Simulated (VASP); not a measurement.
# BN in VASP: further runs

BN is run at these levels: LDA; tasks: single point.

Program: VASP 6.6.1. These are calculated values, not measurements. Logs are shortened: lines on timing, memory, paths and dates and some standing lists are left out, and cuts for length are marked.

### Step 1. The cell of the first run

The cell holds a slab with vacuum, 2 atoms: a = 2.349 Å, b = 2.349 Å, c = 28.000 Å, α = 90.00°, β = 90.00°, γ = 120.00°.

### Step 2. Single point, LDA

Input file INCAR:

```
PREC = Accurate
ENCUT = 520
EDIFF = 1E-6
ISMEAR = 0
SIGMA = 0.02
LREAL = F
LASPH = T
NELM = 120
ALGO = Normal
ISIF = 2
LWAVE = F
LCHARG = F
LDIPOL = T
IDIPOL = 3
DIPOL = 0.5 0.5 0.500
NBANDS = 11
GGA_COMPAT = F
NELMDL = -8
```

Input file KPOINTS:

```
Automatic mesh
0
Gamma
  12 12 1
```

Input file POSCAR:

```
BN
1.0
    2.3490000000      0.0000000000      0.0000000000
   -1.1745000000      2.0342936735      0.0000000000
    0.0000000000      0.0000000000     28.0000000000
B N
1 1
Direct
    0.3333333333      0.6666666667      0.5178571429
    0.6666666667      0.3333333333      0.4821428571
```

Potentials or basis: VASP PAW LDA potentials, release 64 (B, N).

Launch:

```bash
$ cat potpaw_LDA.64/B/POTCAR potpaw_LDA.64/N/POTCAR > POTCAR
$ mpirun -np 1 vasp_std > vasp.out
```

OUTCAR:

```text
PREC = Accurate
   ENCUT = 520
   EDIFF = 1E-6
   ISMEAR = 0
   LREAL = F
   LASPH = T
   NELM = 120
   ISIF = 2
   NELMDL = -8

 ion  position               nearest neighbor table
   1  0.333  0.667  0.518-   2 1.69   2 1.69   2 1.69
   2  0.667  0.333  0.482-   1 1.69   1 1.69   1 1.69

  LATTYP: Found a hexagonal cell.
 ALAT       =     2.3490000000
 C/A-ratio  =    11.9199659430

  Lattice vectors:

 A1 = (   2.3490000000,   0.0000000000,   0.0000000000)
 A2 = (  -1.1745000000,   2.0342936735,   0.0000000000)
 A3 = (   0.0000000000,   0.0000000000,  28.0000000000)

Analysis of symmetry for initial positions (statically):
=====================================================================
 Subroutine PRICEL returns:
 Original cell was already a primitive cell.

 Routine SETGRP: Setting up the symmetry group for a
 hexagonal supercell.

 Subroutine GETGRP returns: Found  6 space group operations
 (whereof  6 operations were pure point group operations)
 out of a pool of 24 trial point group operations.

The static configuration has the point symmetry C_3v.

Analysis of symmetry for dynamics (positions and initial velocities):
=====================================================================
 Subroutine PRICEL returns:
 Original cell was already a primitive cell.

 Routine SETGRP: Setting up the symmetry group for a
 hexagonal supercell.

 Subroutine GETGRP returns: Found  6 space group operations
 (whereof  6 operations were pure point group operations)
 out of a pool of 24 trial point group operations.

The dynamic configuration has the point symmetry C_3v.

 Subroutine INISYM returns: Found  6 space group operations
 (whereof  6 operations are pure point group operations),
 and found     1 'primitive' translations

----------------------------------------------------------------------------------------

                                     Primitive cell

  volume of cell :     133.7996

  direct lattice vectors                    reciprocal lattice vectors
     2.349000000  0.000000000  0.000000000     0.425713069  0.245785555  0.000000000
    -1.174500000  2.034293674  0.000000000     0.000000000  0.491571110  0.000000000
     0.000000000  0.000000000 28.000000000     0.000000000  0.000000000  0.035714286

  length of vectors
     2.349000000  2.349000000 28.000000000     0.491571110  0.491571110  0.035714286

  position of ions in fractional coordinates (direct lattice)
     0.333333333  0.666666667  0.517857143
     0.666666667  0.333333333  0.482142857

[... 86 lines left out ...]
   EFERMI_NEDOS =   21; number of points for ismear=-14 and -15
   IALGO  =     38    algorithm
   IMIX   =      4    mixing-type and parameters
     AMIX     =   0.40;   BMIX     =  1.00
     AMIX_MAG =   1.60;   BMIX_MAG =  1.00
  volume/ion in A,a.u.               =      66.90       451.46
  Fermi-wavevector in a.u.,A,eV,Ry     =   0.640157  1.209722  5.575683  0.409801
  Thomas-Fermi vector in A             =   1.706071
   LORBIT       =      0    0 simple, 1 ext, 2 COOP (PROOUT), +10 PAW based schemes
   GGA     = CA    functional components
   LHFCALC =     F    Hartree Fock is set to
   AEXX    =    0.0000 exact exchange contribution
   IVDW    =     0    specifies the selected vdW correction
   LEPSILON=     F    determine dielectric tensor
   LRPA    =     F    only Hartree local field effects (RPA)
 non-spin polarized calculation
 Gauss-broadening in eV      SIGMA  =   0.02
  energy-cutoff  :      520.00
  volume of cell :      133.80
 maximum number of plane-waves:      3699
 NGX is ok and might be reduce to    18
   NGX =  9   NGY =  9   NGZ =105

 dipolmoment           0.000000      0.000000      0.000000 electrons x Angstroem

 number of electron       8.0000000 magnetization

 dipolmoment           0.000000      0.000000     -0.064836 electrons x Angstroem

 Free energy of the ion-electron system (eV)
  ---------------------------------------------------
  ext. energy  EPLUGINS =         0.00000000
  ---------------------------------------------------
  free energy    TOTEN  =       -12.99290447 eV

  energy without entropy =      -12.99254307  energy(sigma->0) =      -12.99272377

 E-fermi :  -5.0049     XC(G=0):  -1.9452

 val. band max:       -5.0672045015   @ k =   0.1667   0.1667   0.0000
 cond. band min:      -4.9853193374   @ k =   0.2500   0.0833   0.0000
 fundamental gap:      0.0818851641
 Fermi energy:        -5.0048775864

 k-point     1 :       0.0000    0.0000    0.0000
  band No.  band energies     occupation
      1     -23.5803      2.00000
      2     -12.8584      2.00000
      3      -6.8977      2.00000
      4      -3.1998      0.00000
      5      -3.1998      0.00000
      6      -0.5133      0.00000
      7       0.3921      0.00000
      8       1.2351      0.00000
      9       2.1763      0.00000
     10       2.5078      0.00000
     11       2.9002      0.00000
[... 239 lines left out ...]
 k-point    19 :       0.3333    0.3333    0.0000
  band No.  band energies     occupation
      1     -18.0360      2.00000
      2     -11.8336      2.00000
      3     -11.5171      2.00000
      4      -7.2106      2.00000
      5      -3.1394      0.00000
      6      -1.3147      0.00000
      7       2.4935      0.00000
      8       7.0888      0.00000
      9       9.6766      0.00000
     10      10.6846      0.00000
     11      11.3398      0.00000

------------------------ aborting loop because EDIFF is reached ----------------------------------------

 vacuum level on the upper side and lower side of the slab       (xc-potential included)        -1.214         1.195

  FORCE on cell =-STRESS in cart. coord.  units (eV):
  Direction    XX          YY          ZZ          XY          YZ          ZX
  --------------------------------------------------------------------------------------
  -------------------------------------------------------------------------------------
  Total       -0.5918225     -0.5918225     -6.6928450      0.0000000      0.0000000      0.0000000
  in kB       -7.0867543     -7.0867543    -80.1431951      0.0000000      0.0000000      0.0000000
  external PRESSURE =     -31.4389012 kB  Pullay stress =       0.0000000 kB

 VOLUME and BASIS-vectors are now :
 -----------------------------------------------------------------------------
  energy-cutoff  :      520.00
  volume of cell :      133.80
      direct lattice vectors                 reciprocal lattice vectors
     2.349000000  0.000000000  0.000000000     0.425713069  0.245785555  0.000000000
    -1.174500000  2.034293674  0.000000000     0.000000000  0.491571110  0.000000000
     0.000000000  0.000000000 28.000000000     0.000000000  0.000000000  0.035714286

 POSITION                                       TOTAL-FORCE (eV/Angst)
 -----------------------------------------------------------------------------------
     -0.00000      1.35620     14.50000        -0.000000      0.000000     -6.677118
      1.17450      0.67810     13.50000         0.000000     -0.000000      6.677118
 -----------------------------------------------------------------------------------
    total drift:                               -0.000000      0.000000      0.000034

  FREE ENERGIE OF THE ION-ELECTRON SYSTEM (eV)
  ---------------------------------------------------
  free  energy   TOTEN  =       -12.9929044712 eV

  energy  without entropy=      -12.9925430724  energy(sigma->0) =      -12.99272377

 vacuum level on the upper side and lower side of the slab         0.125         2.580
```

Wall time 54 s (1 thread of Intel Xeon Platinum 8488C (Sapphire Rapids), shared host); peak memory 0.2 GiB.

What came out:

| Quantity | Value |
| --- | --- |
| Free energy | -12.9929 eV |
| Largest force | 6.677 eV/Å |
| Band gap on the k mesh | zero (bands 4 and 5 overlap by 1.87 eV) |

Forces on the atoms (eV/Å):
```
B    0.000  0.000 -6.677
N    0.000  0.000  6.677
```

### Step 3. Single point, LDA

This run uses another cell than the first one.

Input file INCAR:

```
  PREC = Accurate
  ENCUT = 520
  EDIFF = 1E-6
  ISMEAR = 0
  SIGMA = 0.02
  LREAL = False
  LASPH = True
  NELM = 120
  ALGO = Normal
  ISIF = 2
  LWAVE = False
  LCHARG = False
  LDIPOL = True
  IDIPOL = 3
  DIPOL = 0.5 0.5 0.500
  GGA = CA
  NBANDS = 11
  GGA_COMPAT = False
  NELMDL = -8
```

Input file KPOINTS:

```
regular mesh
0
Gamma
  12 12 1
```

Input file POSCAR:

```
BN
1.0
    2.3970000000      0.0000000000      0.0000000000
   -1.1985000000      2.0758628929      0.0000000000
    0.0000000000      0.0000000000     28.0000000000
B N
1 1
Direct
    0.3333333333      0.6666666667      0.5051071429
    0.6666666667      0.3333333333      0.4948928571
```

Potentials or basis: VASP PAW LDA potentials, release 64 (B, N).

Launch:

```bash
$ cat potpaw_LDA.64/B/POTCAR potpaw_LDA.64/N/POTCAR > POTCAR
$ mpirun -np 1 vasp_std > vasp.out
```

Run time: 52 s. Hardware: 1 thread of Intel Xeon Platinum 8488C (Sapphire Rapids), shared host; peak memory 0.2 GiB.

The run converged. Its results:

* Free energy: -18.4647 eV
* Largest force: 4.136 eV/Å
* Band gap on the k mesh: 3.44 eV (least direct gap 3.94 eV)

Forces on the atoms (eV/Å):
```
B    0.000  0.000 -4.136
N    0.000  0.000  4.136
```

Levels at points of the mesh, in eV from the valence-band top:
```tsv
k point	band 1	band 2	band 3	band 4	band 5	band 6	band 7	band 8
(0.00, 0.00, 0.00)	-18.08	-5.88	-0.51	-0.51	3.44	5.00	5.58	6.41
(0.50, 0.00, 0.00)	-14.47	-9.10	-3.67	-0.96	4.16	10.51	12.46	13.18
```

### Step 4. Single point, LDA

This run uses another cell than the first one.

Input file INCAR:

```
SYSTEM = BN
PREC = Accurate
ENCUT = 520
EDIFF = 1E-6
ISMEAR = 0
SIGMA = 0.02
LREAL = .FALSE.
LASPH = .TRUE.
NELM = 120
ALGO = Normal
ISIF = 2
LWAVE = .FALSE.
LCHARG = .FALSE.
LDIPOL = .TRUE.
IDIPOL = 3
DIPOL = 0.5 0.5 0.500
NBANDS = 11
GGA_COMPAT = .FALSE.
NELMDL = -8
```

Input file KPOINTS:

```
Automatic mesh
0
G
  12 12 1
  0 0 0
```

Input file POSCAR:

```
BN
1.0
    2.3970000000      0.0000000000      0.0000000000
   -1.1985000000      2.0758628929      0.0000000000
    0.0000000000      0.0000000000     28.0000000000
B N
1 1
Direct
    0.3333333333      0.6666666667      0.5101964286
    0.6666666667      0.3333333333      0.4898035714
```

Launch:

```bash
$ cat potpaw_LDA.64/B/POTCAR potpaw_LDA.64/N/POTCAR > POTCAR
$ mpirun -np 1 vasp_std > vasp.out
```

It took 54 s on 1 thread of Intel Xeon Platinum 8488C (Sapphire Rapids), shared host; peak memory 0.2 GiB.

Results (log left out):

| Quantity | Value |
| --- | --- |
| Free energy | -16.6498 eV |
| Largest force | 8.614 eV/Å |
| Band gap on the k mesh | 0.56 eV |

Forces on the atoms (eV/Å):
```
B    0.000  0.000 -8.614
N    0.000  0.000  8.614
```

Levels at points of the mesh, in eV from the valence-band top:
```tsv
k point	band 1	band 2	band 3	band 4	band 5	band 6	band 7	band 8
(0.00, 0.00, 0.00)	-18.67	-6.93	0.00	0.00	0.56	3.23	3.72	4.66
(0.50, 0.00, 0.00)	-14.76	-9.42	-3.09	-2.12	1.71	7.74	11.01	11.54
```

### Step 5. Summary

```csv
cell,gap on the mesh (eV),largest force (eV/Å)
"a = 2.349, b = 2.349, c = 28.000 Å, angles 90.0, 90.0, 120.0°, 2 atoms, atomic positions A",none,6.68
"a = 2.397, b = 2.397, c = 28.000 Å, angles 90.0, 90.0, 120.0°, 2 atoms, atomic positions B",3.44,4.14
"a = 2.397, b = 2.397, c = 28.000 Å, angles 90.0, 90.0, 120.0°, 2 atoms, atomic positions C",0.56,8.61
```

Alike in all rows: task single point; level LDA; potentials or basis VASP PAW LDA potentials, release 64 (B, N); no spin polarisation; k mesh 12 × 12 × 1; cutoff (eV) 520; smearing gaussian 0.02 eV.

Total energies depend on the potentials used, so only differences within one code and one set of settings carry meaning.
